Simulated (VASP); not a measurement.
# BH2F3 in VASP: notebook, part 2 of 2

VASP 6.6.1. The steps go on from the part before.

## (5) Single point, PBE+D3(BJ)

INCAR

```
PREC = Accurate
ENCUT = 520
EDIFF = 1E-7
ISMEAR = -1
SIGMA = 0.05
LREAL = Auto
LASPH = True
NELM = 60
ALGO = Normal
ISIF = 2
LWAVE = False
LCHARG = False
GGA = PE
IVDW = 12
NBANDS = 86
```

KPOINTS

```
regular mesh
0
Gamma
  1 1 1
```

POSCAR

```
BH2F3
1.0
    7.9895700000      0.0000000000      0.0000000000
    0.0000000000      7.9895700000      0.0000000000
    0.0000000000      0.0000000000      7.9895700000
B F H
5 15 10
Direct
    0.0683766461      0.4316252314      0.4516137915
    0.6007832712      0.6738535365      0.3880183790
    0.5548483836      0.3542493526      1.0448997881
    1.0098040320      0.5258105255     -0.1038604080
   -0.0901925886      0.0483880860      0.6882973677
    0.1953421774      0.3489924990      0.3932752326
   -0.0406029361      0.4778730270      0.3262127999
    0.0151197123      0.4734797993      0.6084307416
    0.7410035834      0.7389008420      0.3647380272
    0.5800312157      0.5916463589      0.5297156167
    0.4782485165      0.7599282565      0.3041715637
    0.5116796023      0.2131403818      1.1183079940
    0.6078299583      0.4843189308      1.1526152221
    0.6114847232      0.3887192928      0.9069449295
    0.9281100234      0.6709247181     -0.1260393238
    0.9228031045      0.3961164368     -0.0739964729
    1.1776103094      0.5225062175     -0.0889534731
   -0.2069197717     -0.0324422966      0.7741718265
   -0.1215709982      0.1956926343      0.6193950363
    0.0634827657     -0.0071217850      0.6281063937
    1.6275969796      1.0654515825      0.4820910262
    1.6115135107      1.0430974383      0.5663258473
    0.9597888247      0.1374667222      0.2457078416
    0.8848160790      0.1360023130      0.2855472823
    0.2161317818      1.0511203982      1.1839811154
    0.1994600460      0.9664725386      1.1631915109
    0.4091334077      0.9954478151      0.8524613965
    0.4409373721      0.9472474739      0.7973770804
    0.3675541988      0.1449139315      0.5459117324
    0.2924938388      0.0521805304      0.5642856875
```

Potentials or basis: VASP PAW PBE potentials, release 64 (B, F, H).

Run with:

```bash
cat potpaw_PBE.64/B/POTCAR potpaw_PBE.64/F/POTCAR potpaw_PBE.64/H/POTCAR > POTCAR
mpirun -np 1 vasp_gam > vasp.out
```

OUTCAR:

```text
PREC = Accurate
   ENCUT = 520
   EDIFF = 1E-7
   ISMEAR = -1
   LREAL = Auto
   LASPH = True
   NELM = 60
   ISIF = 2
   GGA = PE
   IVDW = 12
 IVDW          = 12

 ion  position               nearest neighbor table
   1  0.068  0.432  0.452-   6 1.30   8 1.36   7 1.38
   2  0.601  0.674  0.388-   9 1.25  10 1.32  11 1.37
   3  0.555  0.354  0.045-  14 1.22  12 1.32  13 1.41
   4  0.010  0.526  0.896-  16 1.27  15 1.34  17 1.35
   5  0.910  0.048  0.688-  19 1.32  18 1.33  20 1.39
   6  0.195  0.349  0.393-   1 1.30
   7  0.959  0.478  0.326-   1 1.38
   8  0.015  0.473  0.608-   1 1.36
   9  0.741  0.739  0.365-   2 1.25
  10  0.580  0.592  0.530-   2 1.32
  11  0.478  0.760  0.304-   2 1.37
[... 15 lines left out ...]
  27  0.409  0.995  0.852-  28 0.64
  28  0.441  0.947  0.797-  27 0.64
  29  0.368  0.145  0.546-
  30  0.292  0.052  0.564-

  LATTYP: Found a simple cubic cell.
 ALAT       =     7.9895700000

  Lattice vectors:

[... 212 lines left out ...]
 val. band max:       -5.3741637406   @ k =   0.0000   0.0000   0.0000
 cond. band min:       0.9173705387   @ k =   0.0000   0.0000   0.0000
 fundamental gap:      6.2915342793
 Fermi energy:        -4.0913425965

 k-point     1 :       0.0000    0.0000    0.0000
  band No.  band energies     occupation
      1     -29.8931      2.00000
      2     -29.3132      2.00000
      3     -29.1799      2.00000
      4     -29.0623      2.00000
      5     -28.9277      2.00000
      6     -28.7097      2.00000
[... 69 lines left out ...]
     76       3.9639      0.00000
     77       4.0472      0.00000
 [bands above 77 left out]

------------------------ aborting loop because EDIFF is reached ----------------------------------------

 Edisp (eV)   -0.86380

 E8    (eV) :    -0.2008

  FORCE on cell =-STRESS in cart. coord.  units (eV):
  Direction    XX          YY          ZZ          XY          YZ          ZX
  --------------------------------------------------------------------------------------
  -------------------------------------------------------------------------------------
  Total       7.21317     4.49446     6.26400     1.24168    -0.57934    -3.78182
  in kB      22.66035    14.11946    19.67852     3.90076    -1.82000   -11.88066
  external pressure =       18.82 kB  Pullay stress =        0.00 kB

 VOLUME and BASIS-vectors are now :
 -----------------------------------------------------------------------------
  energy-cutoff  :      520.00
  volume of cell :      510.00
      direct lattice vectors                 reciprocal lattice vectors
     7.989570000  0.000000000  0.000000000     0.125163181  0.000000000  0.000000000
     0.000000000  7.989570000  0.000000000     0.000000000  0.125163181  0.000000000
     0.000000000  0.000000000  7.989570000     0.000000000  0.000000000  0.125163181

 POSITION                                       TOTAL-FORCE (eV/Angst)
 -----------------------------------------------------------------------------------
      0.54630      3.44850      3.60820        -3.063780      1.071196     -1.082416
      4.80000      5.38380      3.10010        -3.533845      1.445434      0.339198
      4.43300      2.83030      0.35873         1.145123      1.008493      6.174995
      0.07833      4.20100      7.15977         1.201769      2.656345      0.073610
      7.26897      0.38660      5.49920         1.274975     -0.470848     -1.798889
      1.56070      2.78830      3.14210         1.271429     -0.332800      0.868506
[... 22 lines left out ...]
      2.93660      1.15780      4.36160        -2.542546     -3.106649      0.577386
      2.33690      0.41690      4.50840         2.671576      3.278636     -0.709207
 -----------------------------------------------------------------------------------
    total drift:                                0.011591      0.002882      0.010251

  FREE ENERGIE OF THE ION-ELECTRON SYSTEM (eV)
  ---------------------------------------------------
  free  energy   TOTEN  =      -147.1559328398 eV

  energy  without entropy=     -147.1559328398  energy(sigma->0) =     -147.15593284
```

stdout:

```text
POSCAR found type information on POSCAR B F H
 POSCAR found :  3 types and      30 ions
 scaLAPACK will be used
 LDA part: xc-table for (Slater+PW92), standard interpolation
 POSCAR, INCAR and KPOINTS ok, starting setup
 FFT: planning ... GRIDC
 FFT: planning ... GRID_SOFT
 FFT: planning ... GRID
 WAVECAR not read
 entering main loop
```

Run time: 100 s. Hardware: 1 thread of Intel Xeon Platinum 8259CL at 2.50GHz (Skylake/Cascade Lake), shared host; peak memory 0.44 GiB.

What came out:

```
Free energy                : -147.1559 eV
Pressure                   : 1.9 GPa
Largest force              : 6.361 eV/Å
Dispersion energy per atom : -0.029 eV
```

Forces in eV/Å, atoms in the order of the input:
```
B   -3.064  1.071 -1.082
B   -3.534  1.445  0.339
B    1.145  1.008  6.175
B    1.202  2.656  0.074
B    1.275 -0.471 -1.799
F    1.271 -0.333  0.869
F    0.629 -0.031  1.072
F    1.417 -0.257 -1.218
F    4.720  1.202 -1.046
F   -0.889 -1.144  0.130
F   -0.439 -1.379  0.483
F   -0.710 -0.155 -0.563
F   -1.194 -0.717  0.523
F    0.438 -0.147 -6.056
F    0.548 -0.158 -0.063
F   -1.038 -2.628  0.501
F   -0.277  0.072 -0.126
F    0.995  0.112  0.088
F   -0.681  0.590  0.428
F   -1.877 -0.622  1.596
H    0.301  0.320 -1.554
H   -0.332 -0.415  1.282
H    2.674  0.012 -1.465
H   -2.797 -0.062  1.425
H    0.348  1.486  0.364
H   -0.274 -1.541 -0.400
H   -2.256  3.379  4.008
H    2.271 -3.468 -3.852
H   -2.543 -3.107  0.577
H    2.672  3.279 -0.709
```

Stress tensor (GPa, compression positive):
```
 2.27  0.39 -1.19
 0.39  1.41 -0.18
-1.19 -0.18  1.97
```

Levels at points of the mesh, in eV from the Fermi level:
```csv
k point,band 63,band 64,band 65,band 66,band 67,band 68
"(0.00, 0.00, 0.00)",-2.71,-2.23,-1.28,5.01,5.66,5.82
```

Caveat: the k points lie up to 0.79 Å⁻¹ apart; the atoms stand as in a frame of molecular dynamics.

## (6) Single point, PBE+D3(BJ)

INCAR

```
SYSTEM = BH2F3
PREC     = Accurate       ! precision mode
ENCUT    = 520            ! plane-wave cutoff, eV
EDIFF    = 1E-6           ! SCF threshold, eV
ISMEAR   = -1             ! smearing method
SIGMA    = 0.05           ! smearing width, eV
LREAL    = Auto         
LASPH    = .TRUE.         ! aspherical terms in the spheres
NELM     = 100            ! most SCF steps
ALGO     = Normal         ! electronic algorithm
ISIF     = 2              ! what is computed and relaxed
LWAVE    = .FALSE.        ! write WAVECAR
LCHARG   = .FALSE.        ! write CHGCAR
GGA      = PE             ! functional
IVDW     = 12             ! dispersion correction
NBANDS   = 86             ! bands
```

KPOINTS

```
Automatic mesh
0
G
  1 1 1
  0 0 0
```

POSCAR

```
BH2F3
1.0
    7.9895700000      0.0000000000      0.0000000000
    0.0000000000      7.9895700000      0.0000000000
    0.0000000000      0.0000000000      7.9895700000
B F H
5 15 10
Direct
    0.0710926871      0.4050405716      0.4119370629
    0.6146388354      0.7286624937      0.4611011606
    0.5750246884      0.3987698963      1.1260806276
    1.0322457904      0.5204535413     -0.1069394223
   -0.1161138835      0.0254331585      0.6114722069
    0.1740769528      0.2974628171      0.3514456973
   -0.0271228614      0.4861463133      0.2827060780
    0.0377992808      0.4754448612      0.5602929820
    0.7700789905      0.7426682537      0.4305738607
    0.5655873846      0.6253152548      0.5929605723
    0.5106407479      0.7615804105      0.3159369027
    0.4328142816      0.2881631928      1.1784363864
    0.6567687623      0.4807893291      1.2359739010
    0.6123233165      0.4225258681      0.9711661579
    0.8959931511      0.6291953134     -0.1180038475
    0.9985393457      0.3692564181     -0.0642712937
    1.1875357497      0.5691670515     -0.1533749626
   -0.1984086753     -0.1099934039      0.6768449366
   -0.2111502872      0.1412967156      0.5472885274
    0.0609544694      0.0621059707      0.6119853759
    1.4620060904      1.0640372385      0.7894417347
    1.5081913044      1.0047098905      0.8391690667
    0.9418654571     -0.0072970135      0.2003737373
    0.8522861681      0.0335812816      0.2195362203
    0.1382552503      0.8085666688      1.0836127601
    0.1802600140      0.9027018976      1.0662651432
    0.2594132100      0.8464410475      0.7828080860
    0.2307383251      0.9446315634      0.7373988838
    0.4726161733      0.0363473879      0.4713645415
    0.5546481225      0.0814311659      0.4477087002
```

Potentials or basis: VASP PAW PBE potentials, release 64 (B, F, H).

Run with:

```bash
cat potpaw_PBE.64/B/POTCAR potpaw_PBE.64/F/POTCAR potpaw_PBE.64/H/POTCAR > POTCAR
mpirun -np 1 vasp_gam > vasp.out
```

It took 84 s on 1 thread of Intel Xeon Platinum 8259CL at 2.50GHz (Skylake/Cascade Lake), shared host; peak memory 0.44 GiB.

Results (log left out):

| Item | Value |
| --- | --- |
| Free energy | -147.1488 eV |
| Pressure | -1.7 GPa |
| Largest force | 5.096 eV/Å |
| Dispersion energy per atom | -0.029 eV |

Forces on the atoms (eV/Å):
```
B   -2.972  3.370 -2.403
B   -3.650 -2.725 -1.573
B   -3.908 -2.661  0.720
B   -0.930  2.909 -1.235
B    1.985 -0.765  1.069
F    0.777 -1.040  0.889
F    1.465 -1.204  1.739
F    0.762 -1.172 -0.220
F    2.333  0.583 -0.573
F   -0.006  1.994 -1.681
F    0.959 -0.203  3.118
F    3.360  2.317 -1.366
F    0.729  0.469  1.922
F   -0.175 -0.429 -1.657
F    2.006 -0.963  0.225
F   -0.014 -1.890  0.556
F   -0.935 -0.259  0.638
F    1.861  1.773  0.100
F   -0.127  0.990 -0.499
F   -3.577 -0.960 -0.057
H   -0.341  0.788 -0.492
H    0.688 -0.573  0.634
H   -1.257  0.597  0.271
H    1.202 -0.540 -0.269
H    0.820  1.861 -0.241
H   -0.773 -1.850  0.372
H   -0.817  2.646 -1.307
H    0.868 -3.056  1.355
H    0.461  0.333 -0.200
H   -0.794 -0.339  0.163
```

Stress tensor (GPa, compression positive):
```
-2.77 -0.93  0.67
-0.93 -1.60  2.11
 0.67  2.11 -0.71
```

Levels at points of the mesh, in eV from the Fermi level:
| k point | band 62 | band 63 | band 64 | band 65 | band 66 | band 67 | band 68 | band 69 |
| --- | --- | --- | --- | --- | --- | --- | --- | --- |
| (0.00, 0.00, 0.00) | -2.48 | -2.41 | -2.39 | -1.29 | 5.06 | 5.47 | 5.56 | 6.04 |

Caveat: the k points lie up to 0.79 Å⁻¹ apart; the atoms stand as in a frame of molecular dynamics.

## (7) Relaxation of the atoms, PBE+D3(BJ)

INCAR

```
ALGO = Normal
EDIFF = 1E-6
EDIFFG = -0.3
ENCUT = 520
GGA = PE
IBRION = 2
ISIF = 2
ISMEAR = -1
IVDW = 12
LASPH = True
LCHARG = False
LREAL = Auto
LWAVE = False
NELM = 80
NSW = 35
PREC = Accurate
SIGMA = 0.05
```

KPOINTS

```
k-points
0
Gamma
  1 1 1
```

POSCAR

```
BH2F3
1.0
    7.9895700000      0.0000000000      0.0000000000
    0.0000000000      7.9895700000      0.0000000000
    0.0000000000      0.0000000000      7.9895700000
B F H
5 15 10
Direct
    0.1412038000      0.6418219000      0.5277392000
    0.5642030000      0.6984123000      0.2349709000
    0.4290240000      0.3045951000      0.6926774000
    0.9867717000      0.5942744000      0.0839425000
    0.0058376000      0.1064782000      0.8893657000
    0.2002775000      0.4883115000      0.5100236000
   -0.0096688000      0.6794273000      0.4712390000
    0.2330026000      0.7577268000      0.6019550000
    0.5858413000      0.8596159000      0.2047360000
    0.6951656000      0.6010201000      0.2620363000
    0.4116021000      0.6346009000      0.2381404000
    0.5072588000      0.2067198000      0.8006992000
    0.4295009000      0.4686158000      0.7142636000
    0.3503123000      0.2384497000      0.5630695000
    0.9575792000      0.7503556000      0.1303692000
    0.8604739000      0.4902754000      0.0594061000
    1.1422620000      0.5421923000      0.0620522000
    0.0245821000      0.1963157000      1.0270132000
    0.1376769000      0.0678944000      0.7971775000
   -0.1447462000      0.0552245000      0.8439063000
    0.9407643000      0.9980676000      0.3895001000
    0.9444268000      0.9813802000      0.2988296000
    0.9800029000      0.2293468000      0.5463410000
    0.9272730000      0.1789849000      0.6028766000
    0.2703435000      0.7648801000      0.9420421000
    0.3107205000      0.8185186000      0.8787521000
    0.6807522000      0.8793325000      0.5470228000
    0.7414582000      0.9487789000      0.5447878000
    0.2321648000      0.1014341000      0.3254217000
    0.1992337000      0.1640265000      0.2661700000
```

Run with:

```bash
cat potpaw_PBE.64/B/POTCAR potpaw_PBE.64/F/POTCAR potpaw_PBE.64/H/POTCAR > POTCAR
mpirun -np 1 vasp_gam > vasp.out
```

It took 26 min on 1 thread of Intel Xeon Platinum 8259CL at 2.50GHz (Skylake/Cascade Lake), shared host; peak memory 0.52 GiB.

It converged, with:

```yaml
Free_energy: -150.2684 eV
Energy_gained_by_relaxing: 26.9 meV/atom
Ionic_steps: 26
Pressure_after_relaxing: 0.4 GPa
Largest_force_after_relaxing: 0.286 eV/Å
Dispersion_energy_per_atom: -0.028 eV
```

Forces on the atoms (eV/Å):
```
B    0.151  0.045 -0.050
B    0.237 -0.092 -0.132
B   -0.036 -0.082  0.079
B    0.071 -0.047  0.265
B   -0.054 -0.074  0.093
F    0.084 -0.092  0.061
F   -0.147  0.064  0.086
F   -0.012 -0.072 -0.029
F    0.047  0.096  0.018
F    0.022  0.002  0.010
F   -0.240  0.026  0.062
F    0.059 -0.032  0.063
F   -0.008  0.080 -0.026
F    0.071  0.031 -0.039
F   -0.018  0.106 -0.075
F   -0.166  0.013 -0.182
F   -0.038 -0.057 -0.128
F   -0.047  0.006  0.026
F    0.050  0.022 -0.099
F    0.002 -0.047 -0.040
H    0.002  0.012 -0.009
H   -0.057  0.002 -0.052
H   -0.070  0.007  0.050
H    0.008  0.100 -0.029
H    0.070  0.006 -0.003
H    0.013 -0.019  0.006
H   -0.034  0.040  0.076
H   -0.089 -0.039 -0.011
H    0.065  0.001  0.007
H    0.064 -0.007  0.002
```

Stress tensor (GPa, compression positive):
```
 0.48 -0.06  0.21
-0.06  0.31  0.02
 0.21  0.02  0.30
```

The path:
```csv
step,energy change (eV),largest force (eV/Å),pressure (GPa)
1,0.0000,0.9532,1.73
2,-0.0457,1.2963,0.43
3,-0.0798,0.7422,0.93
4,-0.1738,0.5299,0.58
5,-0.1946,0.8286,0.34
6,-0.2627,0.5477,0.63
7,-0.2806,0.6849,0.89
8,-0.3501,0.5246,1.01
9,-0.4298,1.1641,1.33
10,-0.4773,0.9569,1.17
11,-0.5729,0.4647,0.71
12,-0.5515,1.7215,-0.27
13,-0.5985,1.0052,0.30
14,-0.6398,0.5272,0.14
15,-0.6446,0.5869,0.07
16,-0.6638,0.4155,0.26
17,-0.6834,0.5787,0.73
18,-0.6997,0.3739,0.74
19,-0.7110,0.5500,0.76
20,-0.7261,0.5166,0.56
21,-0.7410,0.4895,0.09
22,-0.7572,0.4071,0.12
23,-0.7601,0.5201,0.14
24,-0.7777,0.3345,0.27
25,-0.7926,0.4399,0.54
26,-0.8074,0.2859,0.36
```

Final structure:
```
B F H
1.0
     7.98957    0.00000    0.00000
     0.00000    7.98957    0.00000
     0.00000    0.00000    7.98957
B F H
5 15 10
Direct
  0.12578 0.65305 0.51304
  0.54848 0.71036 0.25856
  0.45731 0.28833 0.71002
  0.98986 0.58585 0.05033
  0.00602 0.09398 0.89976
  0.16990 0.49669 0.47899
  0.96809 0.69788 0.48987
  0.23650 0.76298 0.57071
  0.58887 0.85580 0.19057
  0.66387 0.61456 0.33056
  0.39243 0.65509 0.24976
  0.52463 0.19380 0.82860
  0.45226 0.45353 0.73018
  0.39476 0.21824 0.57333
  0.96667 0.74509 0.09206
  0.86272 0.49528 0.99480
  0.14046 0.51841 0.06765
  0.02409 0.18580 0.03666
  0.13790 0.06603 0.80257
  0.85783 0.03052 0.86079
  0.93982 0.00245 0.38054
  0.93344 0.98661 0.28886
  0.98150 0.25131 0.54317
  0.90601 0.20889 0.58010
  0.29476 0.76760 0.95501
  0.32051 0.82584 0.88607
  0.66243 0.87599 0.56849
  0.72385 0.94334 0.54606
  0.24860 0.10057 0.32044
  0.21593 0.16320 0.25897
```

Levels at points of the mesh, in eV from the Fermi level:
```tsv
k point	band 62	band 63	band 64	band 65	band 66	band 67	band 68	band 69
(0.00, 0.00, 0.00)	-1.73	-1.67	-1.64	-1.23	6.46	7.20	7.55	7.60
```

Caveat: the k points lie up to 0.79 Å⁻¹ apart; the relaxation stopped at a loose force limit of 0.3 eV/Å, so its end isn't a converged minimum.

## (8) Summary

```tsv
task	cell	pressure (GPa)	largest force (eV/Å)
single point	as given, atomic positions A	0.2	5.50
single point	as given, atomic positions B	2.0	8.51
single point	as given, atomic positions C	2.7	11.06
single point	as given, atomic positions D	1.9	6.36
single point	as given, atomic positions E	-1.7	5.10
relaxation of the atoms	atoms relaxed, atomic positions F	0.4	0.29
```

Alike in all rows: level PBE+D3(BJ); potentials or basis VASP PAW PBE potentials, release 64 (B, F, H); no spin polarisation; k mesh 1 × 1 × 1; cutoff (eV) 520; smearing fermi-dirac 0.05 eV.

Caveats: all runs use coarse meshes; the atoms stand as in a frame of molecular dynamics (at least some runs); the relaxation stopped at a loose force limit of 0.3 eV/Å, so its end isn't a converged minimum (at least some runs).

Total energies depend on the potentials used, so only differences within one code and one set of settings carry meaning.
